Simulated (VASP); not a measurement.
# Al18W in VASP: further runs, part 2 of 3

VASP 6.6.1.

## (3) Single point, PBE+D3(BJ)

The input, INCAR:

```
ALGO     = Normal         # electronic algorithm
EDIFF    = 1E-7           # SCF threshold, eV
ENCUT    = 520            # plane-wave cutoff, eV
GGA      = PE             # functional
ISIF     = 2              # what is computed and relaxed
ISMEAR   = 0              # smearing method
IVDW     = 12             # dispersion correction
LASPH    = T              # aspherical terms in the spheres
LCHARG   = F              # write CHGCAR
LREAL    = Auto         
LWAVE    = F              # write WAVECAR
NBANDS   = 49             # bands
NELM     = 80             # most SCF steps
PREC     = Accurate       # precision mode
SIGMA    = 0.1            # smearing width, eV
```

The input, KPOINTS:

```
k-points
0
Gamma
  4 3 1
```

The input, POSCAR:

```
Al18W
1.0
    5.7275650000      0.0000000000      0.0000000000
    4.2956740000      7.4403250000      0.0000000000
    0.0000000000      0.0000000000     17.6765370000
Al W
18 1
Direct
    0.1666665958      0.1111111410      0.0565721668
    0.6666666831      0.1111111410      0.0565721668
    0.1666665712      0.4444444295      0.0565721668
    0.6666666585      0.4444444295      0.0565721668
    0.1666666204      0.7777778524      0.0565721668
    0.6666665331      0.7777778524      0.0565721668
   -0.1823213453      0.2178520428      0.1908335326
    0.3165704951      0.2213664054      0.1895864558
   -0.1783214098      0.5531235531      0.1863872997
    0.3228986598      0.5486500926      0.1892161344
   -0.1597725584      0.8850747783      0.1866030094
    0.3299063208      0.8861049753      0.1872455561
    0.0236913717      0.0187339935      0.3334701814
    0.5439838225     -0.0259320661      0.3125443632
   -0.0869990245      0.3650953419      0.3169800736
    0.4513588794      0.3247792267      0.3313460663
   -0.0032772005      0.6642045878      0.3180189083
    0.4646415472      0.6776820905      0.3171544856
    0.2457485553      1.1729673099      0.4114973991
```

Potentials or basis: VASP PAW PBE potentials, release 64 (Al, W_sv).

The run is started by

```console
$ cat potpaw_PBE.64/Al/POTCAR potpaw_PBE.64/W_sv/POTCAR > POTCAR
$ mpirun -np 1 vasp_std > vasp.out
```

OUTCAR:

```text
EDIFF = 1E-7
   ENCUT = 520
   GGA = PE
   ISIF = 2
   ISMEAR = 0
   IVDW = 12
   LASPH = T
   LREAL = Auto
   NELM = 80
   PREC = Accurate
 IVDW          = 12

 ion  position               nearest neighbor table
   1  0.167  0.111  0.057-   8 2.82  12 2.85   2 2.86   3 2.86   4 2.86   6 2.86   5 2.86   2 2.86
                             7 2.94
   2  0.667  0.111  0.057-   7 2.83  11 2.85   1 2.86   4 2.86   5 2.86   3 2.86   6 2.86   1 2.86
                             8 2.92
   3  0.167  0.444  0.057-  10 2.81   9 2.86   4 2.86   1 2.86   2 2.86   6 2.86   4 2.86   5 2.86
                             8 2.88
   4  0.667  0.444  0.057-   9 2.78   3 2.86   2 2.86   1 2.86   6 2.86   5 2.86   3 2.86  10 2.90
                             7 2.91
   5  0.167  0.778  0.057-  11 2.81  12 2.82   6 2.86   2 2.86   1 2.86   4 2.86   6 2.86   3 2.86
                            10 2.90
   6  0.667  0.778  0.057-  11 2.84   9 2.84  12 2.85   5 2.86   1 2.86   2 2.86   4 2.86   3 2.86
                             5 2.86
   7  0.818  0.218  0.191-  15 2.75  11 2.80   2 2.83  10 2.84   8 2.86   8 2.87   9 2.89  12 2.89
                             4 2.91   1 2.94  13 2.94  16 3.08
   8  0.317  0.221  0.190-   1 2.82  10 2.83   9 2.84  12 2.84   7 2.86  14 2.86   7 2.87   3 2.88
                            16 2.89   2 2.92  11 2.95  15 3.01
   9  0.822  0.553  0.186-  15 2.71   4 2.78  12 2.84   6 2.84   8 2.84  10 2.85   3 2.86  10 2.88
[... 4 lines left out ...]
                             9 2.91  12 2.92   8 2.95  13 3.22
  12  0.330  0.886  0.187-  18 2.77  11 2.81  14 2.81   5 2.82   9 2.84   8 2.84   6 2.85   1 2.85
                             7 2.89  11 2.92  10 2.92  13 3.01
  13  0.024  0.019  0.333-  19 2.64  15 2.73  18 2.77  14 2.83   7 2.94  14 2.98  16 3.01  12 3.01
                            17 3.14  11 3.22
  14  0.544  0.974  0.313-  19 2.45  17 2.63  11 2.67  18 2.80  16 2.81  12 2.81  13 2.83   8 2.86
                            13 2.98
  15  0.913  0.365  0.317-  19 2.45  18 2.63   9 2.71  13 2.73   7 2.75  17 2.84  16 2.84  16 2.94
                             8 3.01
  16  0.451  0.325  0.331-  19 2.58  17 2.78  14 2.81  15 2.84   8 2.89  15 2.94  13 3.01  10 3.02
                             7 3.08  18 3.08
  17  0.997  0.664  0.318-  14 2.63  18 2.74  16 2.78  10 2.79  15 2.84  11 2.85   9 2.88  18 2.99
                            13 3.14
  18  0.465  0.678  0.317-  15 2.63  17 2.74  13 2.77  12 2.77  14 2.80  10 2.81   9 2.91  17 2.99
                            16 3.08
  19  0.246  0.173  0.411-  14 2.45  15 2.45  16 2.58  13 2.64

[... 188 lines left out ...]
  volume of cell :      753.28
 maximum number of plane-waves:     20302
 NGX is ok and might be reduce to    48

 number of electron      68.0000001 magnetization

 Free energy of the ion-electron system (eV)
  ---------------------------------------------------
  ext. energy  EPLUGINS =         0.00000000
  ---------------------------------------------------
  free energy    TOTEN  =       -71.74714020 eV

  energy without entropy =      -71.69214314  energy(sigma->0) =      -71.71964167

 E-fermi :   1.1903     XC(G=0):  -5.4184

 val. band max:        1.1805165988   @ k =   0.0000   0.3333   0.0000
 cond. band min:       1.2252067616   @ k =   0.0000   0.0000   0.0000
 fundamental gap:      0.0446901627
 Fermi energy:         1.1902690827

 k-point     1 :       0.0000    0.0000    0.0000
  band No.  band energies     occupation
      1     -72.1733      2.00000
      2     -36.5464      2.00000
      3     -36.4314      2.00000
      4     -36.3731      2.00000
      5      -9.2931      2.00000
      6      -7.6427      2.00000
[... 332 lines left out ...]
     45       3.3192      0.00000
     46       3.4551      0.00000
 [bands above 46 left out]

------------------------ aborting loop because EDIFF is reached ----------------------------------------

 Edisp (eV)   -4.60119

 E8    (eV) :    -2.1563

  FORCE on cell =-STRESS in cart. coord.  units (eV):
  Direction    XX          YY          ZZ          XY          YZ          ZX
  --------------------------------------------------------------------------------------
  -------------------------------------------------------------------------------------
  Total     -10.51936    -9.33333    -0.39484    -2.87037     0.43588     0.76602
  in kB     -22.37384   -19.85127    -0.83980    -6.10505     0.92707     1.62927
  external pressure =      -14.35 kB  Pullay stress =        0.00 kB

 VOLUME and BASIS-vectors are now :
 -----------------------------------------------------------------------------
  energy-cutoff  :      520.00
  volume of cell :      753.28
      direct lattice vectors                 reciprocal lattice vectors
     5.727565000  0.000000000  0.000000000     0.174594265 -0.100802054  0.000000000
     4.295674000  7.440325000  0.000000000     0.000000000  0.134402731  0.000000000
     0.000000000  0.000000000 17.676537000     0.000000000  0.000000000  0.056572167

 POSITION                                       TOTAL-FORCE (eV/Angst)
 -----------------------------------------------------------------------------------
      1.43189      0.82670      1.00000         0.003878     -0.030542      0.017496
      4.29567      0.82670      1.00000        -0.000850      0.048074      0.004476
      2.86378      3.30681      1.00000         0.021751      0.025816     -0.016763
      5.72757      3.30681      1.00000        -0.109161     -0.023879      0.033573
      4.29567      5.78692      1.00000         0.064601     -0.089722      0.026478
      7.15946      5.78692      1.00000        -0.098179     -0.001715     -0.007200
[... 11 lines left out ...]
      5.57237      5.04217      5.60619        -0.008744     -0.019055     -0.036948
      2.15055      1.28693      7.27385         0.054959      0.059895     -0.000950
 -----------------------------------------------------------------------------------
    total drift:                               -0.009641      0.000316      0.006652

  FREE ENERGIE OF THE ION-ELECTRON SYSTEM (eV)
  ---------------------------------------------------
  free  energy   TOTEN  =       -76.3483336070 eV

  energy  without entropy=      -76.2933365463  energy(sigma->0) =      -76.32083508
```

stdout:

```text
POSCAR found type information on POSCAR AlW
 POSCAR found :  2 types and      19 ions
 scaLAPACK will be used
 LDA part: xc-table for (Slater+PW92), standard interpolation
 POSCAR, INCAR and KPOINTS ok, starting setup
 FFT: planning ... GRIDC
 FFT: planning ... GRID_SOFT
 FFT: planning ... GRID
 WAVECAR not read
 entering main loop
```

Run time: 26 min. Hardware: 1 thread of Intel Xeon 8259CL, shared host; peak memory 0.86 GiB.

What came out:

| Item | Value |
| --- | --- |
| Free energy | -76.3483 eV |
| Largest force | 0.117 eV/Å |
| Band gap on the k mesh | zero (bands 34 and 35 overlap by 0.24 eV) |
| Dispersion energy per atom | -0.242 eV |

Forces in eV/Å, atoms in the order of the input:
```
Al   0.004 -0.031  0.017
Al  -0.001  0.048  0.004
Al   0.022  0.026 -0.017
Al  -0.109 -0.024  0.034
Al   0.065 -0.090  0.026
Al  -0.098 -0.002 -0.007
Al  -0.010 -0.004  0.008
Al  -0.009  0.000  0.006
Al  -0.007  0.001 -0.014
Al  -0.007  0.003 -0.017
Al  -0.008  0.002  0.009
Al  -0.002  0.007  0.006
Al   0.033  0.006  0.035
Al   0.009 -0.004  0.022
Al   0.029  0.005 -0.030
Al   0.050  0.016 -0.035
Al  -0.006 -0.001 -0.010
Al  -0.009 -0.019 -0.037
W    0.055  0.060 -0.001
```

Caveat: there is no dipole correction, which matters where the two faces differ; spin-orbit coupling is left out, which moves the levels of the heavy elements.

## (4) Single point, PBE+D3(BJ)

The input, INCAR:

```
SYSTEM = Al18W
ALGO = Normal
EDIFF = 1E-6
ENCUT = 520
GGA = PE
ISIF = 2
ISMEAR = 0
IVDW = 12
LASPH = .TRUE.
LCHARG = .FALSE.
LREAL = Auto
LWAVE = .FALSE.
NBANDS = 49
NELM = 80
PREC = Accurate
SIGMA = 0.1
```

The input, KPOINTS:

```
k-points
0
G
  4 3 1
  0 0 0
```

The input, POSCAR:

```
Al18W
1.0
    5.7275650000      0.0000000000      0.0000000000
    4.2956740000      7.4403250000      0.0000000000
    0.0000000000      0.0000000000     17.6765370000
Al W
18 1
Direct
    0.1666665958      0.1111111410      0.0565721668
    0.6666666831      0.1111111410      0.0565721668
    0.1666665712      0.4444444295      0.0565721668
    0.6666666585      0.4444444295      0.0565721668
    0.1666666204      0.7777778524      0.0565721668
    0.6666665331      0.7777778524      0.0565721668
   -0.1749136122      0.2190487647      0.1900234758
    0.3237310806      0.2228221213      0.1908303080
   -0.1744338667      0.5589789425      0.1837661415
    0.3256673356      0.5552437562      0.1872529105
   -0.1611159091      0.8873051916      0.1878494640
    0.3302590039      0.8926217605      0.1894762532
    0.0608286174      0.0304618414      0.3413907373
    0.5795245523     -0.0221673112      0.3211312261
   -0.0682303005      0.3711176595      0.3104148737
    0.4906360788      0.3322139826      0.3229534156
    0.0116073205      0.6567684879      0.3198636701
    0.4733484042      0.6822517834      0.3148809068
    0.2645398585      1.2113020601      0.4091170120
```

The run is started by

```console
$ cat potpaw_PBE.64/Al/POTCAR potpaw_PBE.64/W_sv/POTCAR > POTCAR
$ mpirun -np 1 vasp_std > vasp.out
```

Wall time 24 min (1 thread of Intel Xeon 8259CL, shared host); peak memory 0.86 GiB.

Results (log left out):

```
Free energy                : -76.3910 eV
Largest force              : 0.140 eV/Å
Band gap on the k mesh     : zero (bands 34 and 35 overlap by 0.28 eV)
Dispersion energy per atom : -0.242 eV
```

Forces in eV/Å, atoms in the order of the input:
```
Al   0.021 -0.084 -0.013
Al   0.019  0.032  0.019
Al   0.081  0.028 -0.054
Al  -0.103 -0.009  0.013
Al   0.106 -0.041  0.066
Al  -0.111  0.081 -0.030
Al  -0.004 -0.003 -0.003
Al   0.003  0.001  0.006
Al  -0.004 -0.002 -0.003
Al  -0.001 -0.005  0.001
Al   0.003  0.001  0.000
Al  -0.003  0.001 -0.008
Al   0.014 -0.007 -0.009
Al  -0.006 -0.006  0.006
Al  -0.008 -0.002 -0.004
Al  -0.006  0.010  0.003
Al  -0.006  0.004  0.013
Al  -0.004  0.001 -0.003
W    0.006  0.000  0.000
```

Levels at points of the mesh, in eV from the Fermi level:
```csv
k point,band 32,band 33,band 34,band 35,band 36,band 37
"(0.00, 0.00, 0.00)",-0.61,-0.52,-0.32,0.03,0.10,0.37
"(0.50, 0.00, 0.00)",-0.77,-0.23,-0.19,0.13,0.46,0.75
```

Caveat: there is no dipole correction, which matters where the two faces differ; spin-orbit coupling is left out, which moves the levels of the heavy elements.

[end of part 2 of 3]

The gap in the log of VASP goes by the Fermi energy; the results here count the filled bands.